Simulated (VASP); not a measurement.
# Sn5O8 (P1) in VASP: single point with PBEsol

Aim: the single point of Sn5O8 with PBEsol.

Program: VASP 6.6.1. These are calculated values, not measurements. Logs are shortened: lines on timing, memory, paths and dates and some standing lists are left out, and cuts for length are marked.

**1. The cell of the first run**

The typed cell holds 13 atoms: a = 6.016 Å, b = 5.250 Å, c = 7.526 Å, α = 87.89°, β = 93.73°, γ = 73.05°.

**2. Single point, PBEsol (atoms taken out, then relaxed in part)**

INCAR

```
SYSTEM = Sn5O8
PREC = Accurate ; ENCUT = 520
EDIFF = 1E-6 ; ISMEAR = 0
SIGMA = 0.1 ; LREAL = .FALSE.
LASPH = .TRUE. ; NELM = 60
ALGO = Normal ; ISIF = 2
LWAVE = .FALSE. ; LCHARG = .FALSE.
GGA = PS ; NBANDS = 71
ISYM = 0
```

KPOINTS

```
Automatic mesh
0
G
  3 4 3
  0 0 0
```

POSCAR

```
Sn5O8
1.0
   -0.8282606821      5.9562474170     -0.1715620649
   -5.1832738707      0.8282606821      0.1022102412
   -0.1805026092     -0.3029774707      7.5182239426
Sn O
5 8
Direct
    0.2542510306      0.0382256297      0.7192131621
    0.7071580759      0.8732285354      0.1639672572
    0.2596467920      0.4847760253      0.0820037519
    0.2094847570      0.0174379731      0.3360126705
    0.7724776685      0.0222484466      0.8287661716
    0.4871533638      0.1885872975      0.2689998148
    0.0346551954      0.7285063331      0.2792254830
    0.5859171108      0.8545538988      0.6702388940
    0.9167415794      0.2585162968      0.7035378634
    0.4120241422      0.2632679220      0.8743516828
    0.1316797598      0.7785641788      0.8730324213
    0.4498230930      0.7102604408      0.2033460364
    0.0385234278      0.2654614490      0.1230232503
```

Potentials or basis: VASP PAW PBE potentials, release 64 (Sn_d, O).

Run with:

```
$ cat potpaw_PBE.64/Sn_d/POTCAR potpaw_PBE.64/O/POTCAR > POTCAR
$ mpirun -np 1 vasp_std > vasp.out
```

OUTCAR:

```text
SYSTEM = Sn5O8
   PREC = Accurate
   ENCUT = 520
   EDIFF = 1E-6
   ISMEAR = 0
   LREAL = .FALSE.
   LASPH = .TRUE.
   NELM = 60
   ISIF = 2
   GGA = PS
   ISYM = 0

 ion  position               nearest neighbor table
   1  0.254  0.038  0.719-   8 2.01   9 2.02  10 2.07  11 2.08   4 2.89   5 3.09   5 3.15   3 3.67

   2  0.707  0.873  0.164-  12 2.01   7 2.02   6 2.02   5 2.70   4 3.24   3 3.46   4 3.50   3 3.54

   3  0.260  0.485  0.082-  13 2.03  12 2.07  10 2.08  11 2.10   6 2.15   7 2.25   4 3.15   4 3.40
                             2 3.46   2 3.54   1 3.67
   4  0.209  0.017  0.336-  13 2.04   7 2.12  12 2.15   6 2.19   1 2.89   3 3.15   2 3.24   3 3.40
                             2 3.50
   5  0.772  0.022  0.829-   9 1.96   8 1.98  11 2.16  10 2.22   2 2.70   1 3.09   1 3.15
   6  0.487  0.189  0.269-   2 2.02   3 2.15   4 2.19
   7  0.035  0.729  0.279-   2 2.02   4 2.12   3 2.25
   8  0.586  0.855  0.670-   5 1.98   1 2.01
   9  0.917  0.259  0.704-   5 1.96   1 2.02
  10  0.412  0.263  0.874-   1 2.07   3 2.08   5 2.22
  11  0.132  0.779  0.873-   1 2.08   3 2.10   5 2.16
  12  0.450  0.710  0.203-   2 2.01   3 2.07   4 2.15
  13  0.039  0.265  0.123-   3 2.03   4 2.04

IMPORTANT INFORMATION: All symmetrisations will be switched off!
NOSYMM: (Re-)initialisation of all symmetry stuff for point group C_1.

----------------------------------------------------------------------------------------

                                     Primitive cell

  volume of cell :     226.5209

  direct lattice vectors                    reciprocal lattice vectors
    -0.828260682  5.956247417 -0.171562065     0.027626669  0.171951338  0.007592760
    -5.183273871  0.828260682  0.102210241    -0.197458296 -0.027626669 -0.005854042
    -0.180502609 -0.302977471  7.518223943     0.003314872  0.004299427  0.133262986

  length of vectors
     6.016006366  5.250027687  7.526491068     0.174321959  0.199467494  0.133373524

  position of ions in fractional coordinates (direct lattice)
     0.254251031  0.038225630  0.719213162
     0.707158076  0.873228535  0.163967257
     0.259646792  0.484776025  0.082003752
     0.209484757  0.017437973  0.336012670
     0.772477669  0.022248447  0.828766172
     0.487153364  0.188587297  0.268999815
     0.034655195  0.728506333  0.279225483
     0.585917111  0.854553899  0.670238894
     0.916741579  0.258516297  0.703537863
     0.412024142  0.263267922  0.874351683
     0.131679760  0.778564179  0.873032421
     0.449823093  0.710260441  0.203346036
     0.038523428  0.265461449  0.123023250

  ion indices of the primitive-cell ions
   primitive index   ion index
                 1           1
                 2           2
                 3           3
                 4           4
                 5           5
                 6           6
                 7           7
                 8           8
                 9           9
                10          10
                11          11
                12          12
                13          13

----------------------------------------------------------------------------------------

 KPOINTS: Automatic mesh

Automatic generation of k-mesh.
 Grid dimensions read from file:
 generate k-points for:    3    4    3

 Generating k-lattice:

  Cartesian coordinates                     Fractional coordinates (reciprocal lattice)
     0.009208890  0.057317113  0.002530920     0.333333333  0.000000000  0.000000000
    -0.049364574 -0.006906667 -0.001463510     0.000000000  0.250000000  0.000000000
     0.001104957  0.001433142  0.044420995    -0.000000000  0.000000000  0.333333333

  Length of vectors
     0.058107320  0.049866874  0.044457841

  Shift w.r.t. Gamma in fractional coordinates (k-lattice)
     0.000000000  0.000000000  0.000000000

 Subroutine IBZKPT returns following result:
 ===========================================

 Found     19 irreducible k-points:

 Following reciprocal coordinates:
            Coordinates               Weight
  0.000000  0.000000  0.000000      1.000000
  0.333333 -0.000000  0.000000      2.000000
  0.000000  0.250000 -0.000000      2.000000
  0.333333  0.250000  0.000000      2.000000
 -0.333333  0.250000 -0.000000      2.000000
  0.000000  0.500000 -0.000000      1.000000
[... 11 lines left out ...]
  0.333333 -0.250000  0.333333      2.000000
 -0.333333 -0.250000  0.333333      2.000000
   k-points           NKPTS =     19   k-points in BZ     NKDIM =     19   number of bands    NBANDS=     71
   number of dos      NEDOS =    301   number of ions     NIONS =     13
   total plane-waves  NPLWV = 107520
   dimension x,y,z NGX =    48 NGY =   40 NGZ =   56
   dimension x,y,z NGXF=    96 NGYF=   80 NGZF=  112
   ions per type =               5   8
   NGX,Y,Z   is equivalent  to a cutoff of  13.26, 12.67, 12.37 a.u.
   NGXF,Y,Z  is equivalent  to a cutoff of  26.53, 25.33, 24.74 a.u.
 SYSTEM =  Sn5O8
   PREC   = accura    normal or accurate (medium, high low for compatibility)
   ISTART =      0    job   : 0-new  1-cont  2-samecut
   ICHARG =      2    charge: 1-file 2-atom 10-const
   ISPIN  =      1    spin polarized calculation?
   LNONCOLLINEAR =      F non collinear calculations
   LSORBIT =      F    spin-orbit coupling
   LASPH  =      T    aspherical Exc in radial PAW
   ENCUT  =  520.0 eV  38.22 Ry    6.18 a.u.  11.19  9.76 13.99*2*pi/ulx,y,z
   NELM   =     60;   NELMIN=  2; NELMDL= -5     # of ELM steps
   EDIFF  = 0.1E-05   stopping-criterion for ELM
   LREAL  =      F    real-space projection
   EDIFFG = 0.1E-04   stopping-criterion for IOM
   NSW    =      0    number of steps for IOM
   IBRION =     -1    ionic relax: 0-MD 1-quasi-New 2-CG
   NFREE  =      0    steps in history (QN), initial steepest desc. (CG)
   ISIF   =      2    stress and relaxation
   ISYM   =      0    0-nonsym 1-usesym 2-fastsym
   POTIM  = 0.5000    time-step for ionic-motion
   TEBEG  =    0.0;   TEEND  =   0.0 temperature during run
   PSTRESS=    0.0 pullay stress
   NELECT =     118.0000    total number of electrons
   NUPDOWN=      -1.0000    fix difference up-down
   EMIN   =  10.00;   EMAX   =-10.00  energy-range for DOS
   EFERMI =   0.00;   METHOD = LEGACY
   ISMEAR =     0;   SIGMA  =   0.10  broadening in eV -4-tet -1-fermi 0-gaus
   EFERMI_NEDOS =   21; number of points for ismear=-14 and -15
   IALGO  =     38    algorithm
   IMIX   =      4    mixing-type and parameters
     AMIX     =   0.40;   BMIX     =  1.00
     AMIX_MAG =   1.60;   BMIX_MAG =  1.00
  volume/ion in A,a.u.               =      17.42       117.59
  Fermi-wavevector in a.u.,A,eV,Ry     =   1.317244  2.489229 23.607887  1.735131
  Thomas-Fermi vector in A             =   2.447299
   LORBIT       =      0    0 simple, 1 ext, 2 COOP (PROOUT), +10 PAW based schemes
   GGA     = PS    functional components
   LHFCALC =     F    Hartree Fock is set to
   AEXX    =    0.0000 exact exchange contribution
   IVDW    =     0    specifies the selected vdW correction
   LEPSILON=     F    determine dielectric tensor
   LRPA    =     F    only Hartree local field effects (RPA)
 non-spin polarized calculation
 Gauss-broadening in eV      SIGMA  =   0.10
  energy-cutoff  :      520.00
  volume of cell :      226.52
 maximum number of plane-waves:      6125
 NGX is ok and might be reduce to    48

 number of electron     117.9999993 magnetization

 Free energy of the ion-electron system (eV)
  ---------------------------------------------------
  ext. energy  EPLUGINS =         0.00000000
  ---------------------------------------------------
  free energy    TOTEN  =       -79.05579701 eV

  energy without entropy =      -79.05579701  energy(sigma->0) =      -79.05579701

 E-fermi :   4.2894     XC(G=0):  -9.4691

 val. band max:        3.8029090353   @ k =   0.0000   0.5000  -0.0000
 cond. band min:       5.4526983045   @ k =   0.0000   0.0000   0.0000
 fundamental gap:      1.6497892691
 Fermi energy:         4.2893749634

 k-point     1 :       0.0000    0.0000    0.0000
  band No.  band energies     occupation
      1     -17.8207      2.00000
      2     -17.7639      2.00000
      3     -17.7019      2.00000
      4     -17.5471      2.00000
      5     -17.4695      2.00000
      6     -17.4409      2.00000
[... 63 lines left out ...]
     70      10.8912      0.00000
     71      11.3986      0.00000

 k-point     2 :       0.3333   -0.0000    0.0000
  band No.  band energies     occupation
      1     -17.8302      2.00000
      2     -17.7703      2.00000
      3     -17.7217      2.00000
      4     -17.5613      2.00000
      5     -17.5091      2.00000
      6     -17.4395      2.00000
[... 63 lines left out ...]
     70      10.9907      0.00000
     71      11.5411      0.00000

 k-point     3 :       0.0000    0.2500   -0.0000
  band No.  band energies     occupation
      1     -17.8011      2.00000
      2     -17.7810      2.00000
      3     -17.6641      2.00000
      4     -17.5778      2.00000
      5     -17.4993      2.00000
      6     -17.4403      2.00000
[... 1173 lines left out ...]
     70      10.7900      0.00000
     71      11.3364      0.00000

 k-point    19 :      -0.3333   -0.2500    0.3333
  band No.  band energies     occupation
      1     -17.8224      2.00000
      2     -17.7833      2.00000
      3     -17.6739      2.00000
      4     -17.6085      2.00000
      5     -17.5258      2.00000
      6     -17.4158      2.00000
[... 63 lines left out ...]
     70      10.8098      0.00000
     71      11.3761      0.00000

------------------------ aborting loop because EDIFF is reached ----------------------------------------

  FORCE on cell =-STRESS in cart. coord.  units (eV):
  Direction    XX          YY          ZZ          XY          YZ          ZX
  --------------------------------------------------------------------------------------
  -------------------------------------------------------------------------------------
  Total        0.4911727      0.7548101      0.2321776     -0.2027150     -0.0346394     -0.0851694
  in kB        3.4740544      5.3387563      1.6421874     -1.4337987     -0.2450039     -0.6024013
  external PRESSURE =       3.4849994 kB  Pullay stress =       0.0000000 kB

 VOLUME and BASIS-vectors are now :
 -----------------------------------------------------------------------------
  energy-cutoff  :      520.00
  volume of cell :      226.52
      direct lattice vectors                 reciprocal lattice vectors
    -0.828260682  5.956247417 -0.171562065     0.027626669  0.171951338  0.007592760
    -5.183273871  0.828260682  0.102210241    -0.197458296 -0.027626669 -0.005854042
    -0.180502609 -0.302977471  7.518223943     0.003314872  0.004299427  0.133262986

 POSITION                                       TOTAL-FORCE (eV/Angst)
 -----------------------------------------------------------------------------------
     -0.53854      1.32814      5.36749        -0.016255     -0.003161     -0.055580
     -5.14149      4.88559      1.20067        -0.005390      0.000826     -0.066663
     -2.74258      1.92320      0.62153        -0.019914      0.025328     -0.010460
     -0.32454      1.16038      2.49206        -0.033749      0.012132      0.109986
     -0.90473      4.36840      6.10060         0.007373     -0.042399      0.064354
     -1.42954      2.97630      1.95810        -0.021894      0.003547      0.027163
     -3.85515      0.72521      2.16780         0.019777      0.034397      0.018598
     -5.03566      3.99459      5.02583         0.057610      0.015963     -0.054936
     -2.22625      5.46130      5.15850        -0.067524     -0.012854     -0.042836
     -1.86368      2.40726      6.52979        -0.007567      0.039001     -0.004457
     -4.30216      1.16466      6.62064         0.035424      0.025012      0.037562
     -4.09075      3.20593      1.52422         0.037036     -0.011323      0.008241
     -1.43007      0.41205      0.94544         0.015072     -0.086471     -0.030971
 -----------------------------------------------------------------------------------
    total drift:                               -0.000708     -0.000679     -0.000907

  FREE ENERGIE OF THE ION-ELECTRON SYSTEM (eV)
  ---------------------------------------------------
  free  energy   TOTEN  =       -79.0557970093 eV

  energy  without entropy=      -79.0557970093  energy(sigma->0) =      -79.05579701
```

Run time: 8.1 min. Hardware: 1 thread of Intel Xeon 8481C, shared host; peak memory 0.44 GiB.

Results:

- Free energy: -79.0558 eV
- Pressure: 0.3 GPa
- Largest force: 0.116 eV/Å
- Band gap on the k mesh: 1.65 eV (least direct gap 1.67 eV)

Forces on the atoms (eV/Å):
```
Sn  -0.016 -0.003 -0.056
Sn  -0.005  0.001 -0.067
Sn  -0.020  0.025 -0.010
Sn  -0.034  0.012  0.110
Sn   0.007 -0.042  0.064
O   -0.022  0.004  0.027
O    0.020  0.034  0.019
O    0.058  0.016 -0.055
O   -0.068 -0.013 -0.043
O   -0.008  0.039 -0.004
O    0.035  0.025  0.038
O    0.037 -0.011  0.008
O    0.015 -0.086 -0.031
```

Levels at points of the mesh, in eV from the valence-band top:
```
           k point  band 56  band 57  band 58  band 59  band 60  band 61  band 62  band 63
(0.00, 0.00, 0.00)    -1.45    -1.37    -1.20    -0.02     1.65     2.36     3.07     3.71
(0.00, 0.50, 0.00)    -1.44    -1.41    -1.10     0.00     1.80     2.40     3.48     3.98
```

Caveat: the cell differs from its parent crystal (atoms taken out, then relaxed in part); the PAW data sets were made with another functional, which shifts forces and pressure a little; spin-orbit coupling is left out, which moves the levels of the heavy elements. A k mesh can miss the band edges.
